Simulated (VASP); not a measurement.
# ZrB2 (P6/mmm) in VASP: further runs

The runs below take ZrB2 through single point, with PBEsol.

Everything below comes from runs of VASP 6.6.1. Logs are shortened: lines on timing, memory, paths and dates and some standing lists are left out, and cuts for length are marked.

## Step 1: The cell of the first run

Symmetry: P6/mmm, No. 191, hexagonal system. The conventional cell has a = 3.112 Å, b = 3.112 Å, c = 3.459 Å, α = 90.00°, β = 90.00°, γ = 120.00°. Within 3.3 Å of Zr (site symmetry 6/mmm) lie 12 B at 2.49 Å and 6 Zr at 3.11 Å. B (site symmetry -6m2) has 3 B at 1.80 Å and 6 Zr at 2.49 Å within 2.5 Å.

## Step 2: Single point, PBEsol (9.67 Å³/atom)

INCAR

```
PREC = Accurate ; ENCUT = 520
EDIFF = 1E-6 ; ISMEAR = 0
SIGMA = 0.15 ; LREAL = F
LASPH = T ; NELM = 100
ALGO = Normal ; ISIF = 2
LWAVE = F ; LCHARG = T
GGA = PS ; LELF = T
LVHAR = T ; NBANDS = 16
```

KPOINTS

```
regular mesh
0
Gamma
  18 18 12
```

POSCAR

```
ZrB2
1.0
    3.1121468270      0.0000000000      0.0000000000
   -1.5560734135      2.6951982125      0.0000000000
    0.0000000000      0.0000000000      3.4592882712
Zr B
1 2
Direct
    0.0000000000      0.0000000000      0.0000000000
    0.3333333333      0.6666666667      0.5000000000
    0.6666666667      0.3333333333      0.5000000000
```

Potentials or basis: VASP PAW PBE potentials, release 64 (Zr_sv, B).

Started as:

```console
$ cat potpaw_PBE.64/Zr_sv/POTCAR potpaw_PBE.64/B/POTCAR > POTCAR
$ mpirun -np 1 vasp_std > vasp.out
```

OUTCAR:

```text
PREC = Accurate
   ENCUT = 520
   EDIFF = 1E-6
   ISMEAR = 0
   LREAL = F
   LASPH = T
   NELM = 100
   ISIF = 2
   GGA = PS

 ion  position               nearest neighbor table
   1  0.000  0.000  0.000-   2 2.49   3 2.49   2 2.49   3 2.49   3 2.49   3 2.49   2 2.49   2 2.49
                             3 2.49   3 2.49   2 2.49   2 2.49
   2  0.333  0.667  0.500-   3 1.80   3 1.80   3 1.80   1 2.49   1 2.49   1 2.49   1 2.49   1 2.49
                             1 2.49
   3  0.667  0.333  0.500-   2 1.80   2 1.80   2 1.80   1 2.49   1 2.49   1 2.49   1 2.49   1 2.49
                             1 2.49

  LATTYP: Found a hexagonal cell.
 ALAT       =     3.1121468270
 C/A-ratio  =     1.1115440445

  Lattice vectors:

 A1 = (   3.1121468270,   0.0000000000,   0.0000000000)
 A2 = (  -1.5560734135,   2.6951982125,   0.0000000000)
 A3 = (   0.0000000000,   0.0000000000,   3.4592882712)

Analysis of symmetry for initial positions (statically):
=====================================================================
 Subroutine PRICEL returns:
 Original cell was already a primitive cell.

 Routine SETGRP: Setting up the symmetry group for a
 hexagonal supercell.

 Subroutine GETGRP returns: Found 24 space group operations
 (whereof 24 operations were pure point group operations)
 out of a pool of 24 trial point group operations.

The static configuration has the point symmetry D_6h.

Analysis of symmetry for dynamics (positions and initial velocities):
=====================================================================
 Subroutine PRICEL returns:
 Original cell was already a primitive cell.

 Routine SETGRP: Setting up the symmetry group for a
 hexagonal supercell.

 Subroutine GETGRP returns: Found 24 space group operations
 (whereof 24 operations were pure point group operations)
 out of a pool of 24 trial point group operations.

The dynamic configuration has the point symmetry D_6h.

 Subroutine INISYM returns: Found 24 space group operations
 (whereof 24 operations are pure point group operations),
 and found     1 'primitive' translations

----------------------------------------------------------------------------------------

                                     Primitive cell

  volume of cell :      29.0160

  direct lattice vectors                    reciprocal lattice vectors
     3.112146827  0.000000000  0.000000000     0.321321601  0.185515113  0.000000000
    -1.556073414  2.695198212  0.000000000     0.000000000  0.371030225  0.000000000
     0.000000000  0.000000000  3.459288271     0.000000000  0.000000000  0.289076805

  length of vectors
     3.112146827  3.112146827  3.459288271     0.371030225  0.371030225  0.289076805

  position of ions in fractional coordinates (direct lattice)
     0.000000000  0.000000000  0.000000000
     0.333333333  0.666666667  0.500000000
     0.666666667  0.333333333  0.500000000

  ion indices of the primitive-cell ions
   primitive index   ion index
                 1           1
                 2           2
                 3           3

----------------------------------------------------------------------------------------

 KPOINTS: regular mesh

Automatic generation of k-mesh.
 Grid dimensions read from file:
 generate k-points for:   18   18   12

 Generating k-lattice:

  Cartesian coordinates                     Fractional coordinates (reciprocal lattice)
     0.017851200  0.010306395  0.000000000     0.055555556  0.000000000  0.000000000
     0.000000000  0.020612790  0.000000000     0.000000000  0.055555556  0.000000000
     0.000000000  0.000000000  0.024089734     0.000000000  0.000000000  0.083333333

  Length of vectors
     0.020612790  0.020612790  0.024089734

  Shift w.r.t. Gamma in fractional coordinates (k-lattice)
     0.000000000  0.000000000  0.000000000

 Subroutine IBZKPT returns following result:
 ===========================================

 Found    259 irreducible k-points:

 Following reciprocal coordinates:
            Coordinates               Weight
  0.000000  0.000000  0.000000      1.000000
  0.055556 -0.000000  0.000000      6.000000
  0.111111 -0.000000  0.000000      6.000000
  0.166667 -0.000000  0.000000      6.000000
  0.222222 -0.000000  0.000000      6.000000
  0.277778 -0.000000  0.000000      6.000000
[... 16 lines left out ...]
  0.333333  0.111111  0.000000     12.000000
  0.388889  0.111111  0.000000     12.000000
 [... further k-points ...]
   k-points           NKPTS =    259   k-points in BZ     NKDIM =    259   number of bands    NBANDS=     16
   number of dos      NEDOS =    301   number of ions     NIONS =      3
   total plane-waves  NPLWV =  16128
   dimension x,y,z NGX =    24 NGY =   24 NGZ =   28
   dimension x,y,z NGXF=    48 NGYF=   48 NGZF=   56
   ions per type =               1   2
   NGX,Y,Z   is equivalent  to a cutoff of  12.82, 12.82, 13.46 a.u.
   NGXF,Y,Z  is equivalent  to a cutoff of  25.64, 25.64, 26.91 a.u.
 SYSTEM =  unknown system
   PREC   = accura    normal or accurate (medium, high low for compatibility)
   ISTART =      0    job   : 0-new  1-cont  2-samecut
   ICHARG =      2    charge: 1-file 2-atom 10-const
   ISPIN  =      1    spin polarized calculation?
   LNONCOLLINEAR =      F non collinear calculations
   LSORBIT =      F    spin-orbit coupling
   LASPH  =      T    aspherical Exc in radial PAW
   ENCUT  =  520.0 eV  38.22 Ry    6.18 a.u.   5.79  5.79  6.43*2*pi/ulx,y,z
   NELM   =    100;   NELMIN=  2; NELMDL= -5     # of ELM steps
   EDIFF  = 0.1E-05   stopping-criterion for ELM
   LREAL  =      F    real-space projection
   EDIFFG = 0.1E-04   stopping-criterion for IOM
   NSW    =      0    number of steps for IOM
   IBRION =     -1    ionic relax: 0-MD 1-quasi-New 2-CG
   NFREE  =      0    steps in history (QN), initial steepest desc. (CG)
   ISIF   =      2    stress and relaxation
   ISYM   =      2    0-nonsym 1-usesym 2-fastsym
   POTIM  = 0.5000    time-step for ionic-motion
   TEBEG  =    0.0;   TEEND  =   0.0 temperature during run
   PSTRESS=    0.0 pullay stress
   NELECT =      18.0000    total number of electrons
   NUPDOWN=      -1.0000    fix difference up-down
   EMIN   =  10.00;   EMAX   =-10.00  energy-range for DOS
   EFERMI =   0.00;   METHOD = LEGACY
   ISMEAR =     0;   SIGMA  =   0.15  broadening in eV -4-tet -1-fermi 0-gaus
   EFERMI_NEDOS =   21; number of points for ismear=-14 and -15
   IALGO  =     38    algorithm
   IMIX   =      4    mixing-type and parameters
     AMIX     =   0.40;   BMIX     =  1.00
     AMIX_MAG =   1.60;   BMIX_MAG =  1.00
  volume/ion in A,a.u.               =       9.67        65.27
  Fermi-wavevector in a.u.,A,eV,Ry     =   1.396218  2.638469 26.523523  1.949424
  Thomas-Fermi vector in A             =   2.519593
   LORBIT       =      0    0 simple, 1 ext, 2 COOP (PROOUT), +10 PAW based schemes
   GGA     = PS    functional components
   LHFCALC =     F    Hartree Fock is set to
   AEXX    =    0.0000 exact exchange contribution
   IVDW    =     0    specifies the selected vdW correction
   LEPSILON=     F    determine dielectric tensor
   LRPA    =     F    only Hartree local field effects (RPA)
 non-spin polarized calculation
 Gauss-broadening in eV      SIGMA  =   0.15
  energy-cutoff  :      520.00
  volume of cell :       29.02
 maximum number of plane-waves:       792
 NGX is ok and might be reduce to    24

 number of electron      18.0000000 magnetization

 Free energy of the ion-electron system (eV)
  ---------------------------------------------------
  ext. energy  EPLUGINS =         0.00000000
  ---------------------------------------------------
  free energy    TOTEN  =       -26.35968462 eV

  energy without entropy =      -26.35714593  energy(sigma->0) =      -26.35841528

 E-fermi :  11.1099     XC(G=0): -12.8116

 val. band max:       11.0300128796   @ k =   0.1111  -0.0000   0.4167
 cond. band min:      11.1207564082   @ k =   0.2222   0.2222   0.0833
 fundamental gap:      0.0907435286
 Fermi energy:        11.1098893327

 k-point     1 :       0.0000    0.0000    0.0000
  band No.  band energies     occupation
      1     -37.2346      2.00000
      2     -15.4968      2.00000
      3     -14.8419      2.00000
      4     -14.8419      2.00000
      5      -1.8791      2.00000
      6       8.3200      2.00000
[... 8 lines left out ...]
     15      16.4367      0.00000
     16      16.4367      0.00000

 k-point     2 :       0.0556   -0.0000    0.0000
  band No.  band energies     occupation
      1     -37.2302      2.00000
      2     -15.4904      2.00000
      3     -14.8798      2.00000
      4     -14.8500      2.00000
      5      -1.8128      2.00000
      6       8.1334      2.00000
[... 8 lines left out ...]
     15      16.8543      0.00000
     16      16.9831      0.00000

 k-point     3 :       0.1111   -0.0000    0.0000
  band No.  band energies     occupation
      1     -37.2174      2.00000
      2     -15.4717      2.00000
      3     -14.9873      2.00000
      4     -14.8731      2.00000
      5      -1.6184      2.00000
      6       7.6382      2.00000
[... 8 lines left out ...]
     15      17.4325      0.00000
     16      17.9495      0.00000

 k-point     4 :       0.1667   -0.0000    0.0000
  band No.  band energies     occupation
      1     -37.1977      2.00000
      2     -15.4430      2.00000
      3     -15.1483      2.00000
      4     -14.9084      2.00000
      5      -1.3074      2.00000
      6       6.9596      2.00000
[... 8 lines left out ...]
     15      18.2204      0.00000
     16      18.4634      0.00000
[... 324 lines left out ...]
 k-point    22 :       0.2778    0.1111    0.0000
  band No.  band energies     occupation
      1     -37.1164      2.00000
      2     -15.7125      2.00000
      3     -15.3240      2.00000
      4     -15.1097      2.00000
      5       0.3357      2.00000
      6       4.6682      2.00000
[... 8 lines left out ...]
     15      19.5476      0.00000
     16      21.4281      0.00000

 k-point    23 :       0.3333    0.1111    0.0000
  band No.  band energies     occupation
      1     -37.0975      2.00000
      2     -15.8366      2.00000
      3     -15.2961      2.00000
      4     -15.1541      2.00000
      5       0.9574      2.00000
      6       3.9248      2.00000
[... 8 lines left out ...]
     15      20.5134      0.00000
     16      21.0980      0.00000

 k-point    24 :       0.3889    0.1111    0.0000
  band No.  band energies     occupation
      1     -37.0851      2.00000
      2     -15.9164      2.00000
      3     -15.2779      2.00000
      4     -15.1828      2.00000
      5       1.6112      2.00000
      6       3.1948      2.00000
[... 8 lines left out ...]
     15      20.4618      0.00000
     16      21.3018      0.00000

 [... further k-points ...]

------------------------ aborting loop because EDIFF is reached ----------------------------------------

  FORCE on cell =-STRESS in cart. coord.  units (eV):
  Direction    XX          YY          ZZ          XY          YZ          ZX
  --------------------------------------------------------------------------------------
  -------------------------------------------------------------------------------------
  Total        2.1289737      2.1289737      1.9804363      0.0000000      0.0000000     -0.0000000
  in kB      117.5556056    117.5556056    109.3538087      0.0000000      0.0000000     -0.0000000
  external PRESSURE =     114.8216733 kB  Pullay stress =       0.0000000 kB

 VOLUME and BASIS-vectors are now :
 -----------------------------------------------------------------------------
  energy-cutoff  :      520.00
  volume of cell :       29.02
      direct lattice vectors                 reciprocal lattice vectors
     3.112146827  0.000000000  0.000000000     0.321321601  0.185515113  0.000000000
    -1.556073414  2.695198212  0.000000000     0.000000000  0.371030225  0.000000000
     0.000000000  0.000000000  3.459288271     0.000000000  0.000000000  0.289076805

 POSITION                                       TOTAL-FORCE (eV/Angst)
 -----------------------------------------------------------------------------------
      0.00000      0.00000      0.00000        -0.000000      0.000000      0.000000
     -0.00000      1.79680      1.72964         0.000000     -0.000000     -0.000000
      1.55607      0.89840      1.72964        -0.000000      0.000000      0.000000
 -----------------------------------------------------------------------------------
    total drift:                               -0.000000      0.000000      0.000000

  FREE ENERGIE OF THE ION-ELECTRON SYSTEM (eV)
  ---------------------------------------------------
  free  energy   TOTEN  =       -26.3596846242 eV

  energy  without entropy=      -26.3571459346  energy(sigma->0) =      -26.35841528
```

Wall time 33 s (1 thread of Intel Xeon 6975P-C (Granite Rapids), shared host); peak memory 0.23 GiB.

What came out:

```
Free energy            : -26.3597 eV
Pressure               : 11.5 GPa
Band gap on the k mesh : zero (bands 9 and 10 overlap by 1.30 eV)
```

Caveat: the cell stands under pressure; the PAW data sets were made with another functional, which shifts forces and pressure a little.

## Step 3: Single point, PBEsol (9.67 Å³/atom)

INCAR

```
SYSTEM = ZrB2
PREC     = Accurate       ! precision mode
ENCUT    = 520            ! plane-wave cutoff, eV
EDIFF    = 1E-6           ! SCF threshold, eV
ISMEAR   = 0              ! smearing method
SIGMA    = 0.15           ! smearing width, eV
LREAL    = .False.        ! projectors in reciprocal space
LASPH    = .True.         ! aspherical terms in the spheres
NELM     = 100            ! most SCF steps
ALGO     = Normal         ! electronic algorithm
ISIF     = 2              ! what is computed and relaxed
LWAVE    = .False.        ! write WAVECAR
LCHARG   = .False.        ! write CHGCAR
GGA      = PS             ! functional
NBANDS   = 16             ! bands
```

KPOINTS

```
regular mesh
0
Gamma
  18 18 12
  0 0 0
```

POSCAR

```
ZrB2
1.0
    3.2406370787      0.0000000000      0.0000000000
   -1.6203185394      2.8064740346      0.0000000000
    0.0000000000      0.0000000000      3.1904072040
Zr B
1 2
Direct
    0.0000000000      0.0000000000      0.0000000000
    0.3333333333      0.6666666667      0.5000000000
    0.6666666667      0.3333333333      0.5000000000
```

Potentials or basis: VASP PAW PBE potentials, release 64 (Zr_sv, B).

Started as:

```console
$ cat potpaw_PBE.64/Zr_sv/POTCAR potpaw_PBE.64/B/POTCAR > POTCAR
$ mpirun -np 1 vasp_std > vasp.out
```

Run time: 27 s. Hardware: 1 thread of Intel Xeon 6975P-C (Granite Rapids), shared host; peak memory 0.23 GiB.

Results (log left out):

```
Free energy            : -26.0531 eV
Pressure               : 11.2 GPa
Band gap on the k mesh : zero (bands 9 and 10 overlap by 1.30 eV)
```

Stress tensor (GPa, compression positive):
```
-2.63  0.00  0.00
 0.00 -2.63  0.00
 0.00  0.00 38.97
```

Levels at points of the mesh, in eV from the Fermi level:
| k point | band 5 | band 6 | band 7 | band 8 | band 9 | band 10 | band 11 | band 12 | band 13 | band 14 |
| --- | --- | --- | --- | --- | --- | --- | --- | --- | --- | --- |
| (0.00, 0.00, 0.00) | -12.64 | -3.47 | -3.47 | -2.38 | -1.05 | 3.67 | 3.86 | 3.86 | 4.76 | 4.76 |
| (0.50, 0.00, 0.00) | -9.13 | -8.31 | -3.12 | -2.97 | -2.89 | 2.91 | 3.05 | 4.41 | 5.02 | 7.35 |
| (0.00, 0.00, 0.50) | -9.82 | -6.97 | -1.29 | -1.29 | -0.68 | -0.68 | 0.88 | 0.88 | 4.12 | 4.46 |
| (0.50, 0.00, 0.50) | -10.04 | -6.43 | -5.20 | -4.29 | -1.96 | 4.19 | 5.27 | 5.64 | 7.60 | 8.24 |

Caveat: the stress differs along the axes, from -3 to 39 GPa; the PAW data sets were made with another functional, which shifts forces and pressure a little.

The gap in the log of VASP goes by the Fermi energy; the results here count the filled bands.